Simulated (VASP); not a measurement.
# Ir (P6_3/mmc) in VASP: further runs

Runs on Ir. Level: LDA. Tasks: single point.

Program: VASP 6.6.1. These are calculated values, not measurements. Logs are shortened: lines on timing, memory, paths and dates and some standing lists are left out, and cuts for length are marked.

### Step 1. The cell of the first run

Symmetry: P6_3/mmc, No. 194, hexagonal system. Conventional cell: a = 2.579 Å, b = 2.579 Å, c = 4.240 Å, α = 90.00°, β = 90.00°, γ = 120.00°. Within 3.4 Å of Ir (site symmetry -6m2) lie 12 Ir at 2.58 to 2.59 Å.

This isn't the form of Ir at room conditions, which is fcc.

### Step 2. Single point, LDA

Contents of INCAR:

```
SYSTEM = Ir
  ALGO = Fast
  EDIFF = 1E-7
  ENCUT = 520
  GGA = CA
  ISIF = 2
  ISMEAR = 0
  LASPH = .True.
  LCHARG = .True.
  LELF = .True.
  LREAL = .False.
  LVHAR = .True.
  LWAVE = .False.
  NBANDS = 16
  NELM = 80
  PREC = Accurate
  SIGMA = 0.15
```

Contents of KPOINTS:

```
k-points
0
Gamma
  18 18 10
  0 0 0
```

Contents of POSCAR:

```
Ir
1.0
    2.5790000000      0.0000000000      0.0000000000
   -1.2895000000      2.2334795163      0.0000000000
    0.0000000000      0.0000000000      4.2400000000
Ir
2
Direct
    0.6666666667      0.3333333333      0.7500000000
    0.3333333333      0.6666666667      0.2500000000
```

Potentials or basis: VASP PAW LDA potentials, release 64 (Ir).

On the command line:

```console
$ cat potpaw_LDA.64/Ir/POTCAR > POTCAR
$ mpirun -np 1 vasp_std > vasp.out
```

OUTCAR:

```text
SYSTEM = Ir
   EDIFF = 1E-7
   ENCUT = 520
   GGA = CA
   ISIF = 2
   ISMEAR = 0
   LASPH = .True.
   LREAL = .False.
   NELM = 80
   PREC = Accurate

 ion  position               nearest neighbor table
   1  0.667  0.333  0.750-   2 2.59   2 2.59   2 2.59   2 2.59   2 2.59   2 2.59
   2  0.333  0.667  0.250-   1 2.59   1 2.59   1 2.59   1 2.59   1 2.59   1 2.59

  LATTYP: Found a hexagonal cell.
 ALAT       =     2.5790000000
 C/A-ratio  =     1.6440480807

  Lattice vectors:

 A1 = (   2.5790000000,   0.0000000000,   0.0000000000)
 A2 = (  -1.2895000000,   2.2334795163,   0.0000000000)
 A3 = (   0.0000000000,   0.0000000000,   4.2400000000)

Analysis of symmetry for initial positions (statically):
=====================================================================
 Subroutine PRICEL returns:
 Original cell was already a primitive cell.

 Routine SETGRP: Setting up the symmetry group for a
 hexagonal supercell.

 Subroutine GETGRP returns: Found 24 space group operations
 (whereof 12 operations were pure point group operations)
 out of a pool of 24 trial point group operations.

The static configuration has the point symmetry D_3d.
 The point group associated with its full space group is D_6h.

Analysis of symmetry for dynamics (positions and initial velocities):
=====================================================================
 Subroutine PRICEL returns:
 Original cell was already a primitive cell.

 Routine SETGRP: Setting up the symmetry group for a
 hexagonal supercell.

 Subroutine GETGRP returns: Found 24 space group operations
 (whereof 12 operations were pure point group operations)
 out of a pool of 24 trial point group operations.

The dynamic configuration has the point symmetry D_3d.
 The point group associated with its full space group is D_6h.

 Subroutine INISYM returns: Found 24 space group operations
 (whereof 12 operations are pure point group operations),
 and found     1 'primitive' translations

----------------------------------------------------------------------------------------

                                     Primitive cell

  volume of cell :      24.4230

  direct lattice vectors                    reciprocal lattice vectors
     2.579000000  0.000000000  0.000000000     0.387747189  0.223865944  0.000000000
    -1.289500000  2.233479516  0.000000000     0.000000000  0.447731888  0.000000000
     0.000000000  0.000000000  4.240000000     0.000000000  0.000000000  0.235849057

  length of vectors
     2.579000000  2.579000000  4.240000000     0.447731888  0.447731888  0.235849057
[... 78 lines left out ...]
   LASPH  =      T    aspherical Exc in radial PAW
   ENCUT  =  520.0 eV  38.22 Ry    6.18 a.u.   4.80  4.80  7.88*2*pi/ulx,y,z
   NELM   =     80;   NELMIN=  2; NELMDL= -5     # of ELM steps
   EDIFF  = 0.1E-06   stopping-criterion for ELM
   LREAL  =      F    real-space projection
   EDIFFG = 0.1E-05   stopping-criterion for IOM
   NSW    =      0    number of steps for IOM
   IBRION =     -1    ionic relax: 0-MD 1-quasi-New 2-CG
   NFREE  =      0    steps in history (QN), initial steepest desc. (CG)
   ISIF   =      2    stress and relaxation
   ISYM   =      2    0-nonsym 1-usesym 2-fastsym
   POTIM  = 0.5000    time-step for ionic-motion
   TEBEG  =    0.0;   TEEND  =   0.0 temperature during run
   PSTRESS=    0.0 pullay stress
   NELECT =      18.0000    total number of electrons
   NUPDOWN=      -1.0000    fix difference up-down
   EMIN   =  10.00;   EMAX   =-10.00  energy-range for DOS
   EFERMI =   0.00;   METHOD = LEGACY
   ISMEAR =     0;   SIGMA  =   0.15  broadening in eV -4-tet -1-fermi 0-gaus
   EFERMI_NEDOS =   21; number of points for ismear=-14 and -15
   IALGO  =     68    algorithm
   IMIX   =      4    mixing-type and parameters
     AMIX     =   0.40;   BMIX     =  1.00
     AMIX_MAG =   1.60;   BMIX_MAG =  1.00
  volume/ion in A,a.u.               =      12.21        82.41
  Fermi-wavevector in a.u.,A,eV,Ry     =   1.478765  2.794461 29.752500  2.186747
  Thomas-Fermi vector in A             =   2.593006
   LORBIT       =      0    0 simple, 1 ext, 2 COOP (PROOUT), +10 PAW based schemes
   GGA     = CA    functional components
   LHFCALC =     F    Hartree Fock is set to
   AEXX    =    0.0000 exact exchange contribution
   IVDW    =     0    specifies the selected vdW correction
   LEPSILON=     F    determine dielectric tensor
   LRPA    =     F    only Hartree local field effects (RPA)
 non-spin polarized calculation
 RMM-DIIS sequential band-by-band and
 Gauss-broadening in eV      SIGMA  =   0.15
  energy-cutoff  :      520.00
  volume of cell :       24.42
 maximum number of plane-waves:       675
 NGX is ok and might be reduce to    20

 number of electron      18.0000002 magnetization

 Free energy of the ion-electron system (eV)
  ---------------------------------------------------
  ext. energy  EPLUGINS =         0.00000000
  ---------------------------------------------------
  free energy    TOTEN  =       -19.76174541 eV

  energy without entropy =      -19.74318999  energy(sigma->0) =      -19.75246770

 E-fermi :  13.2520     XC(G=0): -15.0005

 val. band max:       13.2501150136   @ k =   0.3333   0.0556   0.2000
 cond. band min:      13.2521304228   @ k =   0.3889   0.1667   0.1000
 fundamental gap:      0.0020154092
 Fermi energy:        13.2520112144

 k-point     1 :       0.0000    0.0000    0.0000
  band No.  band energies     occupation
      1       0.3509      2.00000
      2       3.2876      2.00000
      3       8.0978      2.00000
      4       8.3857      2.00000
      5       8.3857      2.00000
      6       9.1949      2.00000
[... 433 lines left out ...]
      3       4.7413      2.00000
      4       7.9776      2.00000
      5       8.4160      2.00000
      6       8.7218      2.00000
[... 8 lines left out ...]
     15      25.1737      0.00000
     16      27.5725      0.00000

 [... further k-points ...]
[... 5 lines left out ...]
  --------------------------------------------------------------------------------------
  -------------------------------------------------------------------------------------
  Total       12.0707089     12.0707089     10.8315800     -0.0000000      0.0000000      0.0000000
  in kB      791.8523066    791.8523065    710.5640310     -0.0000000      0.0000000      0.0000000
  external PRESSURE =     764.7562147 kB  Pullay stress =       0.0000000 kB

 VOLUME and BASIS-vectors are now :
 -----------------------------------------------------------------------------
  energy-cutoff  :      520.00
  volume of cell :       24.42
      direct lattice vectors                 reciprocal lattice vectors
     2.579000000  0.000000000  0.000000000     0.387747189  0.223865944  0.000000000
    -1.289500000  2.233479516  0.000000000     0.000000000  0.447731888  0.000000000
     0.000000000  0.000000000  4.240000000     0.000000000  0.000000000  0.235849057

 POSITION                                       TOTAL-FORCE (eV/Angst)
 -----------------------------------------------------------------------------------
      1.28950      0.74449      3.18000        -0.000000     -0.000000      0.000000
     -0.00000      1.48899      1.06000         0.000000      0.000000      0.000000
 -----------------------------------------------------------------------------------
    total drift:                               -0.000000      0.000000     -0.000000

  FREE ENERGIE OF THE ION-ELECTRON SYSTEM (eV)
  ---------------------------------------------------
  free  energy   TOTEN  =       -19.7617454063 eV

  energy  without entropy=      -19.7431899911  energy(sigma->0) =      -19.75246770
```

OSZICAR:

```text
N       E                     dE             d eps       ncg     rms          rms(c)
DAV:   1     0.152280429265E+03    0.15228E+03   -0.85684E+03  7120   0.117E+03
DAV:   2    -0.170860982166E+02   -0.16937E+03   -0.15389E+03  7112   0.324E+02
DAV:   3    -0.207793540516E+02   -0.36933E+01   -0.36559E+01  9664   0.589E+01
[... 11 lines left out ...]
RMM:  15    -0.197617525572E+02    0.20500E-04   -0.18666E-05  8624   0.502E-02    0.100E-01
RMM:  16    -0.197617469108E+02    0.56465E-05   -0.91702E-06  8482   0.276E-02    0.434E-02
RMM:  17    -0.197617452743E+02    0.16365E-05   -0.60737E-06  8431   0.212E-02    0.434E-03
RMM:  18    -0.197617454052E+02   -0.13088E-06   -0.16272E-06  8183   0.947E-03    0.322E-03
RMM:  19    -0.197617454063E+02   -0.11155E-08   -0.10863E-07  4878   0.291E-03
   1 F= -.19761745E+02 E0= -.19752468E+02  d E =-.185554E-01
```

stdout:

```text
POSCAR found type information on POSCAR Ir
 POSCAR found :  1 types and       2 ions
 scaLAPACK will be used
 LDA part: xc-table for (Slater(with rela. corr.)+CA(PZ))
 , standard interpolation
 POSCAR, INCAR and KPOINTS ok, starting setup
 FFT: planning ... GRIDC
 FFT: planning ... GRID_SOFT
 FFT: planning ... GRID
 WAVECAR not read
 entering main loop
```

Run time: 1.9 min. Hardware: 1 thread of Intel Xeon 8481C, shared host; peak memory 0.19 GiB.

Results:

```yaml
Free_energy: -19.7617 eV
Pressure: 76.5 GPa
Band_gap_on_the_k_mesh: zero (bands 9 and 10 overlap by 4.38 eV)
```

Caveat: the stress differs along the axes, from 71 to 79 GPa; spin-orbit coupling is left out, which moves the levels of the heavy elements.

### Step 3. Single point, LDA

Contents of INCAR:

```
SYSTEM = Ir
PREC     = Accurate       ! precision mode
ENCUT    = 520            ! plane-wave cutoff, eV
EDIFF    = 1E-6           ! SCF threshold, eV
ISMEAR   = 0              ! smearing method
SIGMA    = 0.15           ! smearing width, eV
LREAL    = .False.        ! projectors in reciprocal space
LASPH    = .True.         ! aspherical terms in the spheres
NELM     = 80             ! most SCF steps
ALGO     = Normal         ! electronic algorithm
ISIF     = 2              ! what is computed and relaxed
LWAVE    = .False.        ! write WAVECAR
LCHARG   = .True.         ! write CHGCAR
LELF     = .True.         ! ELF
LVHAR    = .True.       
NBANDS   = 16             ! bands
```

Contents of KPOINTS:

```
Automatic mesh
0
Gamma
  18 18 10
  0 0 0
```

Contents of POSCAR:

```
Ir
1.0
    2.5159000000      0.0000000000      0.0000000000
   -1.2579500000      2.1788333134      0.0000000000
    0.0000000000      0.0000000000      4.4593000000
Ir
2
Direct
    0.6666666667      0.3333333333      0.7500000000
    0.3333333333      0.6666666667      0.2500000000
```

Potentials or basis: VASP PAW LDA potentials, release 64 (Ir).

On the command line:

```console
$ cat potpaw_LDA.64/Ir/POTCAR > POTCAR
$ mpirun -np 1 vasp_std > vasp.out
```

It took 49 s on 1 thread of Intel Xeon Platinum 8488C (Sapphire Rapids), shared host; peak memory 0.19 GiB.

The run converged. Its results:

```yaml
Free_energy: -19.5024 eV
Pressure: 80.5 GPa
Band_gap_on_the_k_mesh: zero (bands 9 and 10 overlap by 4.72 eV)
```

Stress tensor (GPa, compression positive):
```
101.73   0.00   0.00
  0.00 101.73   0.00
  0.00   0.00  38.04
```

Levels at points of the mesh, in eV from the Fermi level:
```tsv
k point	band 5	band 6	band 7	band 8	band 9	band 10	band 11	band 12	band 13	band 14
(0.00, 0.00, 0.00)	-4.69	-4.10	-4.10	-1.94	-1.90	-1.90	0.62	0.62	7.41	14.58
(0.50, 0.00, 0.00)	-4.19	-4.08	-3.57	0.98	1.88	2.21	3.96	5.68	9.84	10.54
(0.00, 0.00, 0.50)	-4.65	-4.65	-4.65	-4.65	-0.28	-0.28	-0.28	-0.28	13.43	13.43
(0.50, 0.00, 0.50)	-2.11	-2.11	-1.07	-1.07	2.06	2.06	2.47	2.47	9.83	9.83
```

Caveat: the stress differs along the axes, from 38 to 102 GPa; spin-orbit coupling is left out, which moves the levels of the heavy elements.

### Step 4. Single point, LDA

This run uses another cell than the first one, of 12.02 Å³/atom.

Contents of INCAR:

```
PREC = Accurate ; ENCUT = 520
EDIFF = 1E-6 ; ISMEAR = 0
SIGMA = 0.15 ; LREAL = False
LASPH = True ; NELM = 80
ALGO = Fast ; ISIF = 2
LWAVE = False ; LCHARG = False
GGA = CA ; NBANDS = 16
```

Contents of KPOINTS:

```
Automatic mesh
0
Gamma
  18 18 10
```

POSCAR: that of step 3 with these lines changed.

```diff
@@ -4,3 +4,3 @@
    -1.2579500000      2.1788333134      0.0000000000
-    0.0000000000      0.0000000000      4.4593000000
+    0.0000000000      0.0000000000      4.3862377060
 Ir
```

On the command line:

```console
$ cat potpaw_LDA.64/Ir/POTCAR > POTCAR
$ mpirun -np 1 vasp_std > vasp.out
```

Run time: 99 s. Hardware: 1 thread of AMD EPYC 7R13 (Zen 3), shared host; peak memory 0.16 GiB.

The run converged. Its results:

```yaml
Free_energy: -19.3853 eV
Pressure: 91.7 GPa
Band_gap_on_the_k_mesh: zero (bands 9 and 10 overlap by 4.90 eV)
```

Stress tensor (GPa, compression positive):
```
109.58   0.00   0.00
  0.00 109.58   0.00
  0.00   0.00  55.80
```

Levels at points of the mesh, in eV from the Fermi level:
```
           k point  band 7  band 8  band 9  band 10  band 11  band 12
(0.00, 0.00, 0.00)   -4.19   -2.16   -2.16    -1.85     0.57     0.57
(0.50, 0.00, 0.00)   -3.76    1.07    1.76     2.13     4.00     5.73
(0.00, 0.00, 0.50)   -4.82   -4.82   -0.36    -0.36    -0.36    -0.36
(0.50, 0.00, 0.50)   -1.13   -1.13    1.97     1.97     2.52     2.52
```

Caveat: the stress differs along the axes, from 56 to 110 GPa; spin-orbit coupling is left out, which moves the levels of the heavy elements.

### Step 5. Summary

| cell | gap on the mesh (eV) | pressure (GPa) |
| --- | --- | --- |
| a = 2.579, b = 2.579, c = 4.240 Å, angles 90.0, 90.0, 120.0°, 2 atoms | none | 76.5 |
| a = 2.516, b = 2.516, c = 4.459 Å, angles 90.0, 90.0, 120.0°, 2 atoms | none | 80.5 |
| a = 2.516, b = 2.516, c = 4.386 Å, angles 90.0, 90.0, 120.0°, 2 atoms | none | 91.7 |

Alike in all rows: task single point; level LDA; potentials or basis VASP PAW LDA potentials, release 64 (Ir); no spin polarisation; k mesh 18 × 18 × 10; cutoff (eV) 520; smearing gaussian 0.15 eV.

Caveats: spin-orbit coupling is left out, which moves the levels of the heavy elements; the stress differs along the axes, from 71 to 79 GPa (at least some runs); the stress differs along the axes, from 38 to 102 GPa (at least some runs); the stress differs along the axes, from 56 to 110 GPa (at least some runs).

Total energies depend on the potentials used, so only differences within one code and one set of settings carry meaning.
